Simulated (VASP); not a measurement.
# Li32HBr32 (a cell with a defect) in VASP: single point with PBEsol

Aim: the single point of Li32HBr32 (a cell with a defect) with PBEsol.

Program: VASP 6.6.1. These are calculated values, not measurements. Logs are shortened: lines on timing, memory, paths and dates and some standing lists are left out, and cuts for length are marked.

## Step 1: The cell of the first run

The cell holds a defect, 65 atoms: a = 10.823 Å, b = 10.823 Å, c = 10.823 Å, α = 90.00°, β = 90.00°, γ = 90.00°.

## Step 2: Single point, PBEsol

File INCAR:

```
ALGO     = Normal         # electronic algorithm
EDIFF    = 1E-6           # SCF threshold, eV
ENCUT    = 650            # plane-wave cutoff, eV
GGA      = PS             # functional
GGA_COMPAT= False        
ISIF     = 2              # what is computed and relaxed
ISMEAR   = -1             # smearing method
ISYM     = 0            
LASPH    = True           # aspherical terms in the spheres
LCHARG   = True           # write CHGCAR
LELF     = True           # ELF
LREAL    = Auto         
LVHAR    = True         
LWAVE    = False          # write WAVECAR
NBANDS   = 198            # bands
NELECT   = 320.0        
NELM     = 120            # most SCF steps
PREC     = Accurate       # precision mode
SIGMA    = 0.05           # smearing width, eV
```

File KPOINTS:

```
Automatic mesh
0
Gamma
  1 1 1
  0.25 0.25 0.25
```

File POSCAR:

```
Li32HBr32
1.0
   10.8226280000      0.0000000000      0.0000000000
    0.0000000000     10.8226280000      0.0000000000
    0.0000000000      0.0000000000     10.8226280000
Br H Li
32 1 32
Direct
    0.2457800000      0.9984070000      0.9971360000
    0.2470750000      0.9983560000      0.4972990000
    0.2458230000      0.4984110000      0.9993530000
    0.7450490000      0.9984070000      0.9952850000
    0.7468920000      0.9984030000      0.4960060000
    0.7410750000      0.4983960000      0.9913180000
    0.7490990000      0.4984210000      0.4960620000
    0.9955190000      0.2500490000      0.9967490000
    0.9987600000      0.2509940000      0.4975180000
    0.9954810000      0.7467270000      0.9967310000
    0.9987500000      0.7457620000      0.4974750000
    0.4946920000      0.2511840000      0.9933720000
    0.4967080000      0.2504680000      0.4952240000
    0.4946590000      0.7456330000      0.9933500000
    0.4968350000      0.7462650000      0.4953710000
    0.9969250000      0.9983950000      0.2471570000
    0.9950160000      0.9983620000      0.7464540000
    0.0010870000      0.4984010000      0.2513290000
    0.9931560000      0.4984150000      0.7464630000
    0.4962270000      0.9983710000      0.2452560000
    0.4948560000      0.9984740000      0.7450830000
    0.4962430000      0.4984070000      0.2434020000
    0.4826090000      0.4979920000      0.7328260000
    0.2472820000      0.2510000000      0.2490180000
    0.2450000000      0.2504620000      0.7469200000
    0.2472490000      0.7457530000      0.2489910000
    0.2451550000      0.7462700000      0.7470640000
    0.7465240000      0.2500620000      0.2457650000
    0.7431270000      0.2511820000      0.7449170000
    0.7464960000      0.7467250000      0.2457190000
    0.7430910000      0.7456410000      0.7448950000
    0.2586390000      0.4987850000      0.5088530000
    0.3706000000      0.4983840000      0.6208080000
    0.9947480000      0.9983460000      0.9973800000
    0.9957240000      0.9983450000      0.4962860000
    0.9914210000      0.4984200000      0.0008270000
    0.9847330000      0.4981270000      0.4979900000
    0.4960370000      0.9984720000      0.9963770000
    0.4984870000      0.9983570000      0.4936630000
    0.4945310000      0.4984420000      0.0076780000
    0.5206390000      0.4982640000      0.4718590000
    0.2450030000      0.2450070000      0.9979030000
    0.2466350000      0.2377600000      0.4968600000
    0.2449630000      0.7518080000      0.9979580000
    0.2468250000      0.7589370000      0.4971280000
    0.7454540000      0.2468200000      0.9956630000
    0.7476610000      0.2449980000      0.4952630000
    0.7455710000      0.7500070000      0.9958090000
    0.7477720000      0.7518200000      0.4951970000
    0.2460530000      0.9983770000      0.2459450000
    0.2434060000      0.9983420000      0.7487360000
    0.2477710000      0.4981240000      0.2349700000
    0.2216220000      0.4982730000      0.7709110000
    0.7471570000      0.9983280000      0.2449740000
    0.7461700000      0.9985000000      0.7462770000
    0.7506150000      0.4984540000      0.2416380000
    0.7574880000      0.4984200000      0.7447900000
    0.9964190000      0.2468050000      0.2466010000
    0.9940130000      0.2449930000      0.7472320000
    0.9963300000      0.7499070000      0.2465860000
    0.9941710000      0.7517640000      0.7473480000
    0.4969610000      0.2449550000      0.2442210000
    0.4950310000      0.2377430000      0.7452780000
    0.4971460000      0.7517990000      0.2443650000
    0.4951440000      0.7589890000      0.7454190000
```

Potentials or basis: VASP PAW PBE potentials, release 64 (Br, H, Li_sv).

Started as:

```console
$ cat potpaw_PBE.64/Br/POTCAR potpaw_PBE.64/H/POTCAR potpaw_PBE.64/Li_sv/POTCAR > POTCAR
$ mpirun -np 1 vasp_std > vasp.out
```

OUTCAR:

```text
EDIFF = 1E-6
   ENCUT = 650
   GGA = PS
   ISIF = 2
   ISMEAR = -1
   ISYM = 0
   LASPH = True
   LREAL = Auto
   NELECT = 320.0
   NELM = 120
   PREC = Accurate

 ion  position               nearest neighbor table
   1  0.246  0.998  0.997-  44 2.67  42 2.67  51 2.69  50 2.69
   2  0.247  0.998  0.497-  43 2.59  45 2.59
   3  0.246  0.498  0.999-  53 2.49  52 2.55  40 2.69
   4  0.745  0.998  0.995-  48 2.69  46 2.69  55 2.69  38 2.69
   5  0.747  0.998  0.496-  49 2.67  47 2.67  39 2.69  35 2.69
   6  0.741  0.498  0.991-  57 2.67  40 2.67
   7  0.749  0.498  0.496-  41 2.49  37 2.55  57 2.69
   8  0.996  0.250  0.997-  36 2.69
   9  0.999  0.251  0.498-  37 2.68  43 2.69
  10  0.995  0.747  0.997-  36 2.69
  11  0.999  0.746  0.497-  37 2.68  45 2.69
  12  0.495  0.251  0.993-  40 2.68  63 2.69
  13  0.497  0.250  0.495-
  14  0.495  0.746  0.993-  40 2.68  65 2.69
  15  0.497  0.746  0.495-
  16  0.997  0.998  0.247-  58 2.69  60 2.69  50 2.70  35 2.70
  17  0.995  0.998  0.746-  61 2.67  59 2.67  51 2.69  55 2.69
  18  0.001  0.498  0.251-  37 2.68  52 2.68
  19  0.993  0.498  0.746-  53 2.49  57 2.55  37 2.69
  20  0.496  0.998  0.245-  64 2.67  62 2.67  39 2.69  38 2.69
  21  0.495  0.998  0.745-  63 2.59  65 2.59
  22  0.496  0.498  0.243-  41 2.49  40 2.55  52 2.69
  23  0.483  0.498  0.733-  33 1.71
  24  0.247  0.251  0.249-  52 2.68  43 2.69
  25  0.245  0.250  0.747-
  26  0.247  0.746  0.249-  52 2.68  45 2.69
  27  0.245  0.746  0.747-
  28  0.747  0.250  0.246-  56 2.69
  29  0.743  0.251  0.745-  57 2.68  63 2.69
  30  0.746  0.747  0.246-  56 2.69
[... 12 lines left out ...]
  43  0.247  0.238  0.497-   2 2.59  24 2.69   9 2.69
  44  0.245  0.752  0.998-   1 2.67
  45  0.247  0.759  0.497-   2 2.59  11 2.69  26 2.69
  46  0.745  0.247  0.996-   4 2.69
  47  0.748  0.245  0.495-   5 2.67
  48  0.746  0.750  0.996-   4 2.69
  49  0.748  0.752  0.495-   5 2.67
  50  0.246  0.998  0.246-   1 2.69  16 2.70
  51  0.243  0.998  0.749-  17 2.69   1 2.69
  52  0.248  0.498  0.235-   3 2.55  18 2.68  24 2.68  26 2.68  22 2.69
  53  0.222  0.498  0.771-   3 2.49  19 2.49
  54  0.747  0.998  0.245-
  55  0.746  0.998  0.746-  17 2.69   4 2.69
  56  0.751  0.498  0.242-  30 2.69  28 2.69
  57  0.757  0.498  0.745-  19 2.55   6 2.67  31 2.68  29 2.68   7 2.69
  58  0.996  0.247  0.247-  16 2.69
  59  0.994  0.245  0.747-  17 2.67
  60  0.996  0.750  0.247-  16 2.69
  61  0.994  0.752  0.747-  17 2.67
  62  0.497  0.245  0.244-  20 2.67
  63  0.495  0.238  0.745-  21 2.59  12 2.69  29 2.69
  64  0.497  0.752  0.244-  20 2.67
  65  0.495  0.759  0.745-  21 2.59  14 2.69  31 2.69

IMPORTANT INFORMATION: All symmetrisations will be switched off!
NOSYMM: (Re-)initialisation of all symmetry stuff for point group C_1.

----------------------------------------------------------------------------------------

                                     Primitive cell

  volume of cell :    1267.6466

  direct lattice vectors                    reciprocal lattice vectors
    10.822628000  0.000000000  0.000000000     0.092399000  0.000000000  0.000000000
     0.000000000 10.822628000  0.000000000     0.000000000  0.092399000  0.000000000
     0.000000000  0.000000000 10.822628000     0.000000000  0.000000000  0.092399000

  length of vectors
    10.822628000 10.822628000 10.822628000     0.092399000  0.092399000  0.092399000

  position of ions in fractional coordinates (direct lattice)
     0.245780000  0.998407000  0.997136000
     0.247075000  0.998356000  0.497299000
     0.245823000  0.498411000  0.999353000
     0.745049000  0.998407000  0.995285000
     0.746892000  0.998403000  0.496006000
     0.741075000  0.498396000  0.991318000
[... 57 lines left out ...]
     0.497146000  0.751799000  0.244365000
     0.495144000  0.758989000  0.745419000

  ion indices of the primitive-cell ions
   primitive index   ion index
                 1           1
                 2           2
                 3           3
                 4           4
                 5           5
                 6           6
[... 57 lines left out ...]
                64          64
                65          65

----------------------------------------------------------------------------------------

 KPOINTS: Automatic mesh

Automatic generation of k-mesh.
 Grid dimensions read from file:
 generate k-points for:    1    1    1

 Generating k-lattice:

  Cartesian coordinates                     Fractional coordinates (reciprocal lattice)
     0.092399000  0.000000000  0.000000000     1.000000000  0.000000000  0.000000000
     0.000000000  0.092399000  0.000000000     0.000000000  1.000000000  0.000000000
     0.000000000  0.000000000  0.092399000     0.000000000  0.000000000  1.000000000

  Length of vectors
     0.092399000  0.092399000  0.092399000

  Shift w.r.t. Gamma in fractional coordinates (k-lattice)
     0.250000000  0.250000000  0.250000000

 Subroutine IBZKPT returns following result:
 ===========================================

 Found      4 irreducible k-points:

 Following reciprocal coordinates:
            Coordinates               Weight
  0.250000  0.250000  0.250000      2.000000
 -0.250000  0.250000  0.250000      2.000000
 -0.250000 -0.250000  0.250000      2.000000
  0.250000 -0.250000  0.250000      2.000000
   k-points           NKPTS =      4   k-points in BZ     NKDIM =      4   number of bands    NBANDS=    198
   number of dos      NEDOS =    301   number of ions     NIONS =     65
   total plane-waves  NPLWV = 729000
   dimension x,y,z NGX =    90 NGY =   90 NGZ =   90
   dimension x,y,z NGXF=   180 NGYF=  180 NGZF=  180
   ions per type =              32   1  32
   NGX,Y,Z   is equivalent  to a cutoff of  13.82, 13.82, 13.82 a.u.
   NGXF,Y,Z  is equivalent  to a cutoff of  27.65, 27.65, 27.65 a.u.
 SYSTEM =  unknown system
   PREC   = accura    normal or accurate (medium, high low for compatibility)
   ISTART =      0    job   : 0-new  1-cont  2-samecut
   ICHARG =      2    charge: 1-file 2-atom 10-const
   ISPIN  =      1    spin polarized calculation?
   LNONCOLLINEAR =      F non collinear calculations
   LSORBIT =      F    spin-orbit coupling
   LASPH  =      T    aspherical Exc in radial PAW
   ENCUT  =  650.0 eV  47.77 Ry    6.91 a.u.  22.50 22.50 22.50*2*pi/ulx,y,z
   NELM   =    120;   NELMIN=  2; NELMDL= -5     # of ELM steps
   EDIFF  = 0.1E-05   stopping-criterion for ELM
   LREAL  =      T    real-space projection
   EDIFFG = 0.1E-04   stopping-criterion for IOM
   NSW    =      0    number of steps for IOM
   IBRION =     -1    ionic relax: 0-MD 1-quasi-New 2-CG
   NFREE  =      0    steps in history (QN), initial steepest desc. (CG)
   ISIF   =      2    stress and relaxation
   ISYM   =      0    0-nonsym 1-usesym 2-fastsym
   POTIM  = 0.5000    time-step for ionic-motion
   TEBEG  =    0.0;   TEEND  =   0.0 temperature during run
   PSTRESS=    0.0 pullay stress
   NELECT =     320.0000    total number of electrons
   NUPDOWN=      -1.0000    fix difference up-down
   EMIN   =  10.00;   EMAX   =-10.00  energy-range for DOS
   EFERMI =   0.00;   METHOD = LEGACY
   ISMEAR =    -1;   SIGMA  =   0.05  broadening in eV -4-tet -1-fermi 0-gaus
   EFERMI_NEDOS =   21; number of points for ismear=-14 and -15
   IALGO  =     38    algorithm
   IMIX   =      4    mixing-type and parameters
     AMIX     =   0.40;   BMIX     =  1.00
     AMIX_MAG =   1.60;   BMIX_MAG =  1.00
  volume/ion in A,a.u.               =      19.50       131.61
  Fermi-wavevector in a.u.,A,eV,Ry     =   1.034647  1.955199 14.564953  1.070494
  Thomas-Fermi vector in A             =   2.168952
   LORBIT       =      0    0 simple, 1 ext, 2 COOP (PROOUT), +10 PAW based schemes
   GGA     = PS    functional components
   LHFCALC =     F    Hartree Fock is set to
   AEXX    =    0.0000 exact exchange contribution
   IVDW    =     0    specifies the selected vdW correction
   LEPSILON=     F    determine dielectric tensor
   LRPA    =     F    only Hartree local field effects (RPA)
 non-spin polarized calculation
  energy-cutoff  :      650.00
  volume of cell :     1267.65
 maximum number of plane-waves:     47708
 NGX is ok and might be reduce to    90
   NGX = 45   NGY = 45   NGZ = 45

 number of electron     320.0000034 magnetization

 Free energy of the ion-electron system (eV)
  ---------------------------------------------------
  ext. energy  EPLUGINS =         0.00000000
  ---------------------------------------------------
  free energy    TOTEN  =      -226.48644880 eV

  energy without entropy =     -226.48644880  energy(sigma->0) =     -226.48644880

 E-fermi :   1.8350     XC(G=0):  -8.7847

 val. band max:        0.5715959944   @ k =   0.2500  -0.2500   0.2500
 cond. band min:       5.0671341073   @ k =  -0.2500  -0.2500   0.2500
 fundamental gap:      4.4955381129
 Fermi energy:         1.8349862677

 k-point     1 :       0.2500    0.2500    0.2500
  band No.  band energies     occupation
      1     -43.1279      2.00000
      2     -43.1265      2.00000
      3     -43.0640      2.00000
      4     -43.0637      2.00000
      5     -43.0593      2.00000
      6     -43.0590      2.00000
[... 689 lines left out ...]
    171       7.0932      0.00000
    172       7.1251      0.00000
 [bands above 172 left out]

------------------------ aborting loop because EDIFF is reached ----------------------------------------

  FORCE on cell =-STRESS in cart. coord.  units (eV):
  Direction    XX          YY          ZZ          XY          YZ          ZX
  --------------------------------------------------------------------------------------
  -------------------------------------------------------------------------------------
  Total       -5.0659434     -6.3700878     -5.0679819      0.0146714      0.0131497     -1.4844027
  in kB       -6.4028411     -8.0511479     -6.4054175      0.0185432      0.0166198     -1.8761351
  external PRESSURE =      -6.9531355 kB  Pullay stress =       0.0000000 kB

 VOLUME and BASIS-vectors are now :
 -----------------------------------------------------------------------------
  energy-cutoff  :      650.00
  volume of cell :     1267.65
      direct lattice vectors                 reciprocal lattice vectors
    10.822628000  0.000000000  0.000000000     0.092399000  0.000000000  0.000000000
     0.000000000 10.822628000  0.000000000     0.000000000  0.092399000  0.000000000
     0.000000000  0.000000000 10.822628000     0.000000000  0.000000000  0.092399000

 POSITION                                       TOTAL-FORCE (eV/Angst)
 -----------------------------------------------------------------------------------
      2.65999     10.80539     10.79163        -0.001537      0.001181     -0.000081
      2.67400     10.80484      5.38208         0.000663      0.001308      0.000574
      2.66045      5.39412     10.81563         0.000584     -0.003298     -0.000562
      8.06339     10.80539     10.77160        -0.000206     -0.001058      0.000293
      8.08333     10.80534      5.36809         0.001236      0.001361     -0.000221
      8.02038      5.39395     10.72867         0.002555      0.000763      0.003924
[... 57 lines left out ...]
      5.38043      8.13644      2.64467        -0.004184     -0.001943      0.000197
      5.35876      8.21426      8.06739         0.000061     -0.007122     -0.003617
 -----------------------------------------------------------------------------------
    total drift:                                0.009765      0.005851     -0.000738

  FREE ENERGIE OF THE ION-ELECTRON SYSTEM (eV)
  ---------------------------------------------------
  free  energy   TOTEN  =      -226.4864488016 eV

  energy  without entropy=     -226.4864488016  energy(sigma->0) =     -226.48644880
```

Wall time 53 min (1 thread of Intel Xeon 8259CL, shared host); peak memory 1.8 GiB.

Results:

```
Free energy   : -226.4864 eV
Largest force : 0.011 eV/Å
```

Forces in eV/Å, atoms in the order of the input:
```
Br  -0.002  0.001  0.000
Br   0.001  0.001  0.001
Br   0.001 -0.003 -0.001
Br   0.000 -0.001  0.000
Br   0.001  0.001  0.000
Br   0.003  0.001  0.004
Br   0.001 -0.003 -0.004
Br  -0.003 -0.002 -0.002
Br  -0.002 -0.003 -0.001
Br  -0.002  0.003 -0.004
Br  -0.001  0.001  0.004
Br   0.000 -0.006  0.001
Br   0.002 -0.004 -0.001
Br   0.002  0.006  0.002
Br   0.000  0.005 -0.001
Br  -0.002  0.001 -0.001
Br  -0.002  0.001  0.002
Br  -0.005 -0.001 -0.005
Br  -0.003  0.000  0.004
Br   0.002  0.001 -0.003
Br   0.001 -0.002  0.002
Br   0.002  0.000 -0.005
Br   0.005  0.006  0.007
Br   0.001 -0.004 -0.001
Br  -0.001 -0.003  0.004
Br   0.003  0.003 -0.002
Br  -0.004  0.004  0.002
Br  -0.002 -0.002 -0.001
Br   0.002 -0.002  0.001
Br  -0.001  0.000 -0.001
Br   0.000  0.004  0.001
Br   0.000 -0.006  0.000
H   -0.003  0.000 -0.002
Li   0.002  0.002  0.003
Li   0.002 -0.001 -0.001
Li  -0.001 -0.003  0.005
Li   0.006  0.006 -0.001
Li   0.001  0.000  0.001
Li   0.000  0.000 -0.003
Li  -0.001  0.001 -0.004
Li  -0.002  0.000  0.001
Li   0.001  0.004 -0.001
Li   0.000  0.004  0.002
Li   0.000  0.000  0.003
Li  -0.003 -0.006 -0.001
Li   0.000  0.003  0.004
Li   0.000  0.002  0.000
Li  -0.002 -0.004  0.001
Li  -0.001  0.000  0.001
Li  -0.001 -0.003  0.003
Li   0.000  0.000 -0.003
Li  -0.005  0.004  0.005
Li   0.004  0.000 -0.005
Li   0.002  0.001  0.002
Li   0.000 -0.002 -0.002
Li   0.004 -0.001  0.000
Li  -0.004 -0.002 -0.001
Li   0.002  0.002  0.000
Li   0.001  0.001  0.000
Li   0.005 -0.003  0.001
Li   0.000  0.000 -0.004
Li   0.000  0.003  0.001
Li   0.000  0.004 -0.001
Li  -0.004 -0.002  0.000
Li   0.000 -0.007 -0.004
```

Caveat: the cell carries a net charge on a neutralising background, which shifts energy and pressure; the cell is charged against a uniform background, so pressure and absolute levels hang on convention; the PAW data sets were made with another functional, which shifts forces and pressure a little.
